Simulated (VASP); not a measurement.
# Cr (Pm-3m) in VASP: single point with PBEsol

Aim: the single point of Cr with PBEsol.

Program: VASP 6.6.1. These are calculated values, not measurements. Logs are shortened: lines on timing, memory, paths and dates and some standing lists are left out, and cuts for length are marked.

## 1. The cell of the first run

The structure is cubic, space group Pm-3m (No. 221). The conventional cell has a = 2.316 Å, b = 2.316 Å, c = 2.316 Å, α = 90.00°, β = 90.00°, γ = 90.00°. Cr (site symmetry m-3m) has 6 Cr at 2.32 Å within 3.1 Å.

## 2. Single point, PBEsol

Input file INCAR:

```
PREC = Accurate
ENCUT = 520
EDIFF = 1E-7
ISMEAR = -1
SIGMA = 0.13605693000000002
LREAL = F
LASPH = T
NELM = 100
ALGO = Normal
ISIF = 2
LWAVE = F
LCHARG = F
GGA = PS
NBANDS = 12
```

Input file KPOINTS:

```
regular mesh
0
Gamma
  14 14 14
```

Input file POSCAR:

```
Cr
1.0
    2.3157084755      0.0000000000      0.0000000000
    0.0000000000      2.3157084755      0.0000000000
    0.0000000000      0.0000000000      2.3157084755
Cr
1
Direct
    0.0000000000      0.0000000000      0.0000000000
```

Potentials or basis: VASP PAW PBE potentials, release 64 (Cr_pv).

Launch:

```
cat potpaw_PBE.64/Cr_pv/POTCAR > POTCAR
mpirun -np 1 vasp_std > vasp.out
```

OUTCAR:

```text
PREC = Accurate
   ENCUT = 520
   EDIFF = 1E-7
   ISMEAR = -1
   LREAL = F
   LASPH = T
   NELM = 100
   ISIF = 2
   GGA = PS

 ion  position               nearest neighbor table
   1  0.000  0.000  0.000-

  LATTYP: Found a simple cubic cell.
 ALAT       =     2.3157084755

  Lattice vectors:

 A1 = (   2.3157084755,   0.0000000000,   0.0000000000)
 A2 = (   0.0000000000,   2.3157084755,   0.0000000000)
 A3 = (   0.0000000000,   0.0000000000,   2.3157084755)

Analysis of symmetry for initial positions (statically):
=====================================================================
 Subroutine PRICEL returns:
 Original cell was already a primitive cell.

 Routine SETGRP: Setting up the symmetry group for a
 simple cubic supercell.

 Subroutine GETGRP returns: Found 48 space group operations
 (whereof 48 operations were pure point group operations)
 out of a pool of 48 trial point group operations.

The static configuration has the point symmetry O_h .

Analysis of symmetry for dynamics (positions and initial velocities):
=====================================================================
 Subroutine PRICEL returns:
 Original cell was already a primitive cell.

 Routine SETGRP: Setting up the symmetry group for a
 simple cubic supercell.

 Subroutine GETGRP returns: Found 48 space group operations
 (whereof 48 operations were pure point group operations)
 out of a pool of 48 trial point group operations.

The dynamic configuration has the point symmetry O_h .

 Subroutine INISYM returns: Found 48 space group operations
 (whereof 48 operations are pure point group operations),
 and found     1 'primitive' translations

----------------------------------------------------------------------------------------

                                     Primitive cell

  volume of cell :      12.4180

  direct lattice vectors                    reciprocal lattice vectors
     2.315708476  0.000000000  0.000000000     0.431833286  0.000000000  0.000000000
     0.000000000  2.315708476  0.000000000     0.000000000  0.431833286  0.000000000
     0.000000000  0.000000000  2.315708476     0.000000000  0.000000000  0.431833286

  length of vectors
     2.315708476  2.315708476  2.315708476     0.431833286  0.431833286  0.431833286

[... 77 lines left out ...]
   NELM   =    100;   NELMIN=  2; NELMDL= -5     # of ELM steps
   EDIFF  = 0.1E-06   stopping-criterion for ELM
   LREAL  =      F    real-space projection
   EDIFFG = 0.1E-05   stopping-criterion for IOM
   NSW    =      0    number of steps for IOM
   IBRION =     -1    ionic relax: 0-MD 1-quasi-New 2-CG
   NFREE  =      0    steps in history (QN), initial steepest desc. (CG)
   ISIF   =      2    stress and relaxation
   ISYM   =      2    0-nonsym 1-usesym 2-fastsym
   POTIM  = 0.5000    time-step for ionic-motion
   TEBEG  =    0.0;   TEEND  =   0.0 temperature during run
   PSTRESS=    0.0 pullay stress
   NELECT =      12.0000    total number of electrons
   NUPDOWN=      -1.0000    fix difference up-down
   EMIN   =  10.00;   EMAX   =-10.00  energy-range for DOS
   EFERMI =   0.00;   METHOD = LEGACY
   ISMEAR =    -1;   SIGMA  =   0.14  broadening in eV -4-tet -1-fermi 0-gaus
   EFERMI_NEDOS =   21; number of points for ismear=-14 and -15
   IALGO  =     38    algorithm
   IMIX   =      4    mixing-type and parameters
     AMIX     =   0.40;   BMIX     =  1.00
     AMIX_MAG =   1.60;   BMIX_MAG =  1.00
  volume/ion in A,a.u.               =      12.42        83.80
  Fermi-wavevector in a.u.,A,eV,Ry     =   1.618520  3.058559 35.641910  2.619606
  Thomas-Fermi vector in A             =   2.712770
   LORBIT       =      0    0 simple, 1 ext, 2 COOP (PROOUT), +10 PAW based schemes
   GGA     = PS    functional components
   LHFCALC =     F    Hartree Fock is set to
   AEXX    =    0.0000 exact exchange contribution
   IVDW    =     0    specifies the selected vdW correction
   LEPSILON=     F    determine dielectric tensor
   LRPA    =     F    only Hartree local field effects (RPA)
 non-spin polarized calculation
  energy-cutoff  :      520.00
  volume of cell :       12.42
 maximum number of plane-waves:       356
 NGX is ok and might be reduce to    18
   NGX =  9   NGY =  9   NGZ =  9

 number of electron      11.9999992 magnetization

 Free energy of the ion-electron system (eV)
  ---------------------------------------------------
  ext. energy  EPLUGINS =         0.00000000
  ---------------------------------------------------
  free energy    TOTEN  =        -9.22100817 eV

  energy without entropy =       -9.14080842  energy(sigma->0) =       -9.18090830

 E-fermi :   9.9145     XC(G=0): -13.2872

 val. band max:        9.8961800893   @ k =   0.4286   0.2857   0.2143
 cond. band min:       9.9178793128   @ k =   0.3571   0.3571   0.1429
 fundamental gap:      0.0216992235
 Fermi energy:         9.9144524083

 k-point     1 :       0.0000    0.0000    0.0000
  band No.  band energies     occupation
      1     -32.4208      2.00000
      2     -32.4208      2.00000
      3     -32.4208      2.00000
      4       2.4219      2.00000
      5       6.6196      2.00000
      6       6.6197      2.00000
      7      12.4719      0.00000
      8      12.4719      0.00000
      9      12.4719      0.00000
     10      17.4560      0.00000
     11      29.8334      0.00000
     12      29.8334      0.00000
[... 331 lines left out ...]
 k-point    24 :       0.3571    0.2143    0.0000
  band No.  band energies     occupation
      1     -33.2921      2.00000
      2     -32.7699      2.00000
      3     -32.3003      2.00000
      4       6.2345      2.00000
      5       7.6247      2.00000
      6       9.0900      1.99534
      7      10.9104      0.00132
      8      11.4958      0.00002
      9      11.8565      0.00000
     10      17.4555      0.00000
     11      19.8010      0.00000
     12      26.8585      0.00000

 [... further k-points ...]
[... 5 lines left out ...]
  --------------------------------------------------------------------------------------
  -------------------------------------------------------------------------------------
  Total       -0.1586925     -0.1586925     -0.1586925      0.0000000      0.0000000     -0.0000000
  in kB      -20.4745939    -20.4745939    -20.4745939      0.0000000      0.0000000     -0.0000000
  external PRESSURE =     -20.4745939 kB  Pullay stress =       0.0000000 kB

 VOLUME and BASIS-vectors are now :
 -----------------------------------------------------------------------------
  energy-cutoff  :      520.00
  volume of cell :       12.42
      direct lattice vectors                 reciprocal lattice vectors
     2.315708476  0.000000000  0.000000000     0.431833286  0.000000000  0.000000000
     0.000000000  2.315708476  0.000000000     0.000000000  0.431833286  0.000000000
     0.000000000  0.000000000  2.315708476     0.000000000  0.000000000  0.431833286

 POSITION                                       TOTAL-FORCE (eV/Angst)
 -----------------------------------------------------------------------------------
      0.00000      0.00000      0.00000         0.000000      0.000000      0.000000
 -----------------------------------------------------------------------------------
    total drift:                               -0.000000      0.000000     -0.000000

  FREE ENERGIE OF THE ION-ELECTRON SYSTEM (eV)
  ---------------------------------------------------
  free  energy   TOTEN  =        -9.2210081722 eV

  energy  without entropy=       -9.1408084190  energy(sigma->0) =       -9.18090830
```

stdout:

```text
POSCAR found type information on POSCAR Cr
 POSCAR found :  1 types and       1 ions
 scaLAPACK will be used
 -----------------------------------------------------------------------------
|                                                                             |
|                                                                             |
|     You enforced a specific xc type in the INCAR file but a different       |
|     I HOPE YOU KNOW WHAT YOU ARE DOING!                                     |
|                                                                             |
 -----------------------------------------------------------------------------

 LDA part: xc-table for (Slater+PW92), standard interpolation
 POSCAR, INCAR and KPOINTS ok, starting setup
 FFT: planning ... GRIDC
 FFT: planning ... GRID_SOFT
 FFT: planning ... GRID
 WAVECAR not read
 entering main loop
```

Run time: 32 s. Hardware: 1 thread of AMD EPYC 7R13, shared host; peak memory 0.1 GiB.

Results:

```
Free energy            : -9.2210 eV
Pressure               : -2.0 GPa
Band gap on the k mesh : zero (band 6 reaches 11.03 eV, above the bottom of band 7 at 9.31 eV)
```

Levels at points of the mesh, in eV from the Fermi level:
| k point | band 2 | band 3 | band 4 | band 5 | band 6 | band 7 | band 8 | band 9 | band 10 | band 11 |
| --- | --- | --- | --- | --- | --- | --- | --- | --- | --- | --- |
| (0.00, 0.00, 0.00) | -42.34 | -42.34 | -7.49 | -3.29 | -3.29 | 2.56 | 2.56 | 2.56 | 7.54 | 19.92 |
| (0.50, 0.00, 0.00) | -42.23 | -42.23 | -3.16 | -2.50 | -0.69 | 0.50 | 0.50 | 2.74 | 7.51 | 7.61 |
| (0.50, 0.50, 0.00) | -43.30 | -42.14 | -4.76 | -1.72 | 0.95 | 0.95 | 3.94 | 6.34 | 6.34 | 7.54 |
| (0.50, 0.50, 0.50) | -43.15 | -43.15 | -3.08 | -3.08 | -3.08 | 4.05 | 4.05 | 7.54 | 11.20 | 14.43 |

Caveat: the PAW data sets were made with another functional, which shifts forces and pressure a little; the run has no spin polarisation. Spin polarisation is off, so any magnetic state and its effect on volume and gap are missing.
